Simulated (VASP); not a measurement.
# Sr2YReO6 in VASP: single point with r2SCAN

Aim: the single point of Sr2YReO6 with r2SCAN.

All numbers are computed with VASP 6.6.1; they aren't measurements. Logs are shortened: lines on timing, memory, paths and dates and some standing lists are left out, and cuts for length are marked.

## 1. The cell of the first run

The cell holds a slab with vacuum, 10 atoms: a = 5.845 Å, b = 5.834 Å, c = 15.884 Å, α = 90.00°, β = 90.00°, γ = 60.02°.

## 2. Single point, r2SCAN

The input, POSCAR:

```
Sr2YReO6
1.0
   -5.8445180000      0.0000000000      0.0000000000
   -2.9149780000      5.0531380000      0.0000000000
    0.0000000000      0.0000000000    -15.8839300000
Re O Y Sr
1 6 1 2
Direct
    0.0152360000      0.9527180000      0.9549910000
    0.6492070000      0.1399700000      0.8692320000
    0.1085960000      0.6467510000      0.8864260000
    0.9615690000      0.4066790000      0.7291180000
    0.4694920000      0.9453250000      0.7421550000
    0.4592820000      0.4943520000      0.7634680000
    0.1471030000      0.1035430000      0.8843020000
    0.2871040000      0.3145710000      0.8141070000
    0.6125130000      0.6664180000      0.8940930000
    0.9889420000      0.9286540000      0.7259430000
```

The input, INCAR.step1:

```
SYSTEM = Sr2YReO6
PREC     = Accurate       ! precision mode
ENCUT    = 520            ! plane-wave cutoff, eV
ISMEAR   = 0              ! smearing method
SIGMA    = 0.0475         ! smearing width, eV
LREAL    = .FALSE.        ! projectors in reciprocal space
LASPH    = .TRUE.         ! aspherical terms in the spheres
NELM     = 100            ! most SCF steps
LMAXMIX  = 4              ! l up to which the mixer works
NBANDS   = 48             ! bands
GGA      = PE             ! functional
ALGO     = Normal         ! electronic algorithm
EDIFF    = 1E-4           ! SCF threshold, eV
LWAVE    = .TRUE.         ! write WAVECAR
LCHARG   = .FALSE.        ! write CHGCAR
```

The input, INCAR.step2:

```
SYSTEM = Sr2YReO6
PREC     = Accurate       ! precision mode
ENCUT    = 520            ! plane-wave cutoff, eV
EDIFF    = 1E-7           ! SCF threshold, eV
ISMEAR   = 0              ! smearing method
SIGMA    = 0.0475         ! smearing width, eV
LREAL    = .FALSE.        ! projectors in reciprocal space
LASPH    = .TRUE.         ! aspherical terms in the spheres
NELM     = 100            ! most SCF steps
ALGO     = Normal         ! electronic algorithm
ISIF     = 2              ! what is computed and relaxed
LWAVE    = .FALSE.        ! write WAVECAR
LCHARG   = .FALSE.        ! write CHGCAR
LMAXMIX  = 4              ! l up to which the mixer works
METAGGA  = R2SCAN         ! meta-GGA
LMIXTAU  = .TRUE.       
LORBIT   = 11             ! projections on sites
NBANDS   = 48             ! bands
ISTART   = 1
```

The input, KPOINTS:

```
Automatic mesh
0
Gamma
  4 4 1
  0.5 0 0
```

Potentials or basis: VASP PAW PBE potentials, release 64 (Re, O, Y_sv, Sr_sv).

The run is started by

```sh
$ cat potpaw_PBE.64/Re/POTCAR potpaw_PBE.64/O/POTCAR potpaw_PBE.64/Y_sv/POTCAR potpaw_PBE.64/Sr_sv/POTCAR > POTCAR
$ cp INCAR.step1 INCAR
$ mpirun -np 1 vasp_std > vasp.out
$ cp INCAR.step2 INCAR
$ mpirun -np 1 vasp_std > vasp.out
```

OUTCAR:

```text
SYSTEM = Sr2YReO6
   PREC = Accurate
   ENCUT = 520
   EDIFF = 1E-7
   ISMEAR = 0
   LREAL = .FALSE.
   LASPH = .TRUE.
   NELM = 100
   ISIF = 2
   METAGGA = R2SCAN
   LORBIT = 11
   ISTART = 1

 ion  position               nearest neighbor table
   1  0.015  0.953  0.955-   7 1.82   3 1.92   2 2.30   9 3.18   9 3.63  10 3.65   9 3.74
   2  0.649  0.140  0.869-   8 2.03   1 2.30  10 2.86   9 2.90   9 3.00
   3  0.109  0.647  0.886-   1 1.92   8 2.04   9 2.85  10 2.92   9 3.01
   4  0.962  0.407  0.729-   8 2.17  10 2.71  10 3.13   9 3.20
   5  0.469  0.945  0.742-   8 2.19   9 2.79  10 2.87  10 3.00
   6  0.459  0.494  0.763-   8 1.95   9 2.65  10 2.71  10 3.26
   7  0.147  0.104  0.884-   1 1.82   8 2.11   9 2.64  10 3.03   9 3.21
   8  0.287  0.315  0.814-   6 1.95   2 2.03   3 2.04   7 2.11   4 2.17   5 2.19  10 3.40   9 3.51
                             9 3.64   9 3.65  10 3.74  10 3.82
   9  0.613  0.666  0.894-   7 2.64   6 2.65   5 2.79   3 2.85   2 2.90   2 3.00   3 3.01   1 3.18
                             4 3.20   7 3.21   8 3.51   1 3.63   8 3.64   8 3.65   1 3.74  10 4.15
  10  0.989  0.929  0.726-   4 2.71   6 2.71   2 2.86   5 2.87   3 2.92   5 3.00   7 3.03   4 3.13
                             6 3.26   8 3.40   1 3.65   8 3.74   8 3.82   9 4.15   9 4.20   9 4.59

  LATTYP: Found a simple monoclinic cell.
 ALAT       =     5.8336352635
 B/A-ratio  =     2.7228184970
 C/A-ratio  =     1.0012496544
 COS(beta)  =    -0.4987599022

  Lattice vectors:

 A1 = (  -2.9149780000,   5.0531380000,   0.0000000000)
 A2 = (   0.0000000000,   0.0000000000, -15.8839300000)
 A3 = (  -2.9295400000,  -5.0531380000,   0.0000000000)

Analysis of symmetry for initial positions (statically):
=====================================================================
 Subroutine PRICEL returns:
 Original cell was already a primitive cell.

 Routine SETGRP: Setting up the symmetry group for a
 simple monoclinic supercell.

 Subroutine GETGRP returns: Found  1 space group operations
 (whereof  1 operations were pure point group operations)
 out of a pool of  4 trial point group operations.

The static configuration has the point symmetry C_1 .

Analysis of symmetry for dynamics (positions and initial velocities):
=====================================================================
 Subroutine PRICEL returns:
 Original cell was already a primitive cell.

 Routine SETGRP: Setting up the symmetry group for a
 simple monoclinic supercell.

 Subroutine GETGRP returns: Found  1 space group operations
 (whereof  1 operations were pure point group operations)
 out of a pool of  4 trial point group operations.

The dynamic configuration has the point symmetry C_1 .

 Subroutine INISYM returns: Found  1 space group operations
 (whereof  1 operations are pure point group operations),
 and found     1 'primitive' translations

----------------------------------------------------------------------------------------

                                     Primitive cell

  volume of cell :     469.1026

  direct lattice vectors                    reciprocal lattice vectors
    -5.844518000  0.000000000  0.000000000    -0.171100508 -0.098701879  0.000000000
    -2.914978000  5.053138000  0.000000000     0.000000000  0.197896832  0.000000000
     0.000000000  0.000000000-15.883930000     0.000000000  0.000000000 -0.062956712

  length of vectors
     5.844518000  5.833635263 15.883930000     0.197528339  0.197896832  0.062956712

  position of ions in fractional coordinates (direct lattice)
     0.015236000  0.952718000  0.954991000
     0.649207000  0.139970000  0.869232000
     0.108596000  0.646751000  0.886426000
     0.961569000  0.406679000  0.729118000
     0.469492000  0.945325000  0.742155000
     0.459282000  0.494352000  0.763468000
     0.147103000  0.103543000  0.884302000
     0.287104000  0.314571000  0.814107000
     0.612513000  0.666418000  0.894093000
     0.988942000  0.928654000  0.725943000

  ion indices of the primitive-cell ions
   primitive index   ion index
                 1           1
                 2           2
                 3           3
                 4           4
                 5           5
                 6           6
                 7           7
                 8           8
                 9           9
                10          10

----------------------------------------------------------------------------------------

 KPOINTS: Automatic mesh

Automatic generation of k-mesh.
 Grid dimensions read from file:
 generate k-points for:    4    4    1

 Generating k-lattice:

  Cartesian coordinates                     Fractional coordinates (reciprocal lattice)
    -0.042775127 -0.024675470  0.000000000     0.250000000  0.000000000  0.000000000
     0.000000000  0.049474208  0.000000000     0.000000000  0.250000000  0.000000000
     0.000000000  0.000000000 -0.062956712     0.000000000  0.000000000  1.000000000

  Length of vectors
     0.049382085  0.049474208  0.062956712

  Shift w.r.t. Gamma in fractional coordinates (k-lattice)
     0.500000000  0.000000000  0.000000000

 Subroutine IBZKPT returns following result:
 ===========================================

 Found      8 irreducible k-points:

 Following reciprocal coordinates:
            Coordinates               Weight
  0.125000 -0.000000  0.000000      2.000000
  0.375000 -0.000000  0.000000      2.000000
  0.125000  0.250000  0.000000      2.000000
  0.375000  0.250000  0.000000      2.000000
 -0.375000  0.250000  0.000000      2.000000
 -0.125000  0.250000  0.000000      2.000000
  0.125000  0.500000  0.000000      2.000000
  0.375000  0.500000  0.000000      2.000000
   k-points           NKPTS =      8   k-points in BZ     NKDIM =      8   number of bands    NBANDS=     48
   number of dos      NEDOS =    301   number of ions     NIONS =     10
   total plane-waves  NPLWV = 276480
   dimension x,y,z NGX =    48 NGY =   48 NGZ =  120
   dimension x,y,z NGXF=    96 NGYF=   96 NGZF=  240
   ions per type =               1   6   1   2
   NGX,Y,Z   is equivalent  to a cutoff of  13.65, 13.68, 12.56 a.u.
   NGXF,Y,Z  is equivalent  to a cutoff of  27.31, 27.36, 25.12 a.u.
 SYSTEM =  Sr2YReO6
   PREC   = accura    normal or accurate (medium, high low for compatibility)
   ISTART =      1    job   : 0-new  1-cont  2-samecut
   ICHARG =      0    charge: 1-file 2-atom 10-const
   ISPIN  =      1    spin polarized calculation?
   LNONCOLLINEAR =      F non collinear calculations
   LSORBIT =      F    spin-orbit coupling
   LASPH  =      T    aspherical Exc in radial PAW
   ENCUT  =  520.0 eV  38.22 Ry    6.18 a.u.  10.87 10.85 29.53*2*pi/ulx,y,z
   NELM   =    100;   NELMIN=  2; NELMDL=  0     # of ELM steps
   EDIFF  = 0.1E-06   stopping-criterion for ELM
   LREAL  =      F    real-space projection
   EDIFFG = 0.1E-05   stopping-criterion for IOM
   NSW    =      0    number of steps for IOM
   IBRION =     -1    ionic relax: 0-MD 1-quasi-New 2-CG
   NFREE  =      0    steps in history (QN), initial steepest desc. (CG)
   ISIF   =      2    stress and relaxation
   ISYM   =      2    0-nonsym 1-usesym 2-fastsym
   POTIM  = 0.5000    time-step for ionic-motion
   TEBEG  =    0.0;   TEEND  =   0.0 temperature during run
   PSTRESS=    0.0 pullay stress
   NELECT =      74.0000    total number of electrons
   NUPDOWN=      -1.0000    fix difference up-down
   EMIN   =  10.00;   EMAX   =-10.00  energy-range for DOS
   EFERMI =   0.00;   METHOD = LEGACY
   ISMEAR =     0;   SIGMA  =   0.05  broadening in eV -4-tet -1-fermi 0-gaus
   EFERMI_NEDOS =   21; number of points for ismear=-14 and -15
   IALGO  =     38    algorithm
   IMIX   =      4    mixing-type and parameters
     AMIX     =   0.40;   BMIX     =  1.00
     AMIX_MAG =   1.60;   BMIX_MAG =  1.00
  volume/ion in A,a.u.               =      46.91       316.57
  Fermi-wavevector in a.u.,A,eV,Ry     =   0.884564  1.671584 10.645936  0.782454
  Thomas-Fermi vector in A             =   2.005481
   LORBIT       =     11    0 simple, 1 ext, 2 COOP (PROOUT), +10 PAW based schemes
   METAGGA = R2SCAN    functional components
   LHFCALC =     F    Hartree Fock is set to
   AEXX    =    0.0000 exact exchange contribution
   IVDW    =     0    specifies the selected vdW correction
   LEPSILON=     F    determine dielectric tensor
   LRPA    =     F    only Hartree local field effects (RPA)
 non-spin polarized calculation
 Gauss-broadening in eV      SIGMA  =   0.05
  energy-cutoff  :      520.00
  volume of cell :      469.10
 maximum number of plane-waves:     12641
 NGX is ok and might be reduce to    48
   NGX = 21   NGY = 21   NGZ = 59

 number of electron      73.9999996 magnetization

 Free energy of the ion-electron system (eV)
  ---------------------------------------------------
  ext. energy  EPLUGINS =         0.00000000
  ---------------------------------------------------
  free energy    TOTEN  =      -150.49447638 eV

  energy without entropy =     -150.47936192  energy(sigma->0) =     -150.48691915

 E-fermi :  -2.1935     XC(G=0):  -4.3360

 val. band max:       -2.1968205340   @ k =  -0.3750   0.2500   0.0000
 cond. band min:      -2.1425150882   @ k =  -0.1250   0.2500   0.0000
 fundamental gap:      0.0543054458
 Fermi energy:        -2.1935322642

 k-point     1 :       0.1250   -0.0000    0.0000
  band No.  band energies     occupation
      1     -42.5832      2.00000
      2     -38.4929      2.00000
      3     -37.7482      2.00000
      4     -24.3431      2.00000
      5     -23.8966      2.00000
      6     -23.3141      2.00000
[... 40 lines left out ...]
     47       2.9530      0.00000
     48       3.2265      0.00000
[... 355 lines left out ...]
     47       3.5397      0.00000
     48       3.7593      0.00000

------------------------ aborting loop because EDIFF is reached ----------------------------------------

  FORCE on cell =-STRESS in cart. coord.  units (eV):
  Direction    XX          YY          ZZ          XY          YZ          ZX
  --------------------------------------------------------------------------------------
  -------------------------------------------------------------------------------------
  Total        2.6509572      2.9559782     -3.4065157     -1.8231540      1.9402098     -4.6234597
  in kB        9.0541038     10.0958756    -11.6346453     -6.2268172      6.6266107    -15.7910074
  external PRESSURE =       2.5051114 kB  Pullay stress =       0.0000000 kB

 VOLUME and BASIS-vectors are now :
 -----------------------------------------------------------------------------
  energy-cutoff  :      520.00
  volume of cell :      469.10
      direct lattice vectors                 reciprocal lattice vectors
    -5.844518000  0.000000000  0.000000000    -0.171100508 -0.098701879  0.000000000
    -2.914978000  5.053138000  0.000000000     0.000000000  0.197896832  0.000000000
     0.000000000  0.000000000-15.883930000     0.000000000  0.000000000 -0.062956712

 POSITION                                       TOTAL-FORCE (eV/Angst)
 -----------------------------------------------------------------------------------
     -2.86620      4.81422    -15.16901         1.315126      0.294956      5.564537
     -4.20231      0.70729    -13.80682        -3.949236     -2.832345     -4.240483
     -2.51996      3.26812    -14.07993         0.838153      3.948034     -4.326326
     -6.80537      2.05501    -11.58126         0.230883     -0.091057     -0.273397
     -5.49956      4.77686    -11.78834         0.171463     -0.410149     -0.053822
     -4.12531      2.49803    -12.12687        -2.222081      2.282627      1.031223
     -1.16157      0.52322    -14.04619         2.274397     -1.364193     -3.928502
     -2.59495      1.58957    -12.93122         1.456555     -1.953978      3.702131
     -5.52244      3.36750    -14.20171         0.074421     -0.641835      2.912601
     -8.48690      4.69262    -11.53083        -0.189682      0.767939     -0.387961
 -----------------------------------------------------------------------------------
    total drift:                               -0.000427     -0.000621      0.001313

  FREE ENERGIE OF THE ION-ELECTRON SYSTEM (eV)
  ---------------------------------------------------
  free  energy   TOTEN  =      -150.4944763825 eV

  energy  without entropy=     -150.4793619185  energy(sigma->0) =     -150.48691915

 total charge

# of ion       s       p       d       f       tot
--------------------------------------------------
    1        0.575   0.395   4.741   0.000   5.712
    2        1.592   3.346   0.000   0.000   4.938
    3        1.588   3.439   0.000   0.000   5.027
    4        1.587   3.267   0.000   0.000   4.854
    5        1.585   3.278   0.000   0.000   4.864
    6        1.593   3.366   0.000   0.000   4.958
    7        1.597   3.438   0.000   0.000   5.035
    8        2.251   6.822   1.597   0.330  11.000
    9        2.000   5.844   0.169   0.000   8.013
   10        1.989   5.848   0.120   0.000   7.957
--------------------------------------------------
tot         16.356  39.044   6.628   0.330  62.358
```

Run time: 20 min. Hardware: 1 thread of Intel Xeon 6975P-C (Granite Rapids), shared host; peak memory 0.8 GiB.

Results:

- Free energy: -150.4945 eV
- Largest force: 6.450 eV/Å
- Band gap on the k mesh: zero (bands 37 and 38 overlap by 0.01 eV)
- Valence electrons inside the program's atomic spheres: Re 5.71; O 4.94, 5.03, 4.85, 4.86, 4.96, 5.04; Y 11.00; Sr 8.01, 7.96

Forces in eV/Å, atoms in the order of the input:
```
Re   1.315  0.295  5.565
O   -3.949 -2.832 -4.240
O    0.838  3.948 -4.326
O    0.231 -0.091 -0.273
O    0.171 -0.410 -0.054
O   -2.222  2.283  1.031
O    2.274 -1.364 -3.929
Y    1.457 -1.954  3.702
Sr   0.074 -0.642  2.913
Sr  -0.190  0.768 -0.388
```

Levels at points of the mesh, in eV from the Fermi level:
```tsv
k point	band 33	band 34	band 35	band 36	band 37	band 38	band 39	band 40	band 41	band 42
(0.12, 0.00, 0.00)	-0.70	-0.45	-0.30	-0.24	-0.10	0.06	0.12	0.60	1.29	1.65
```

Caveat: the PAW data sets were made with another functional, which shifts forces and pressure a little; spin-orbit coupling is left out, which moves the levels of the heavy elements.
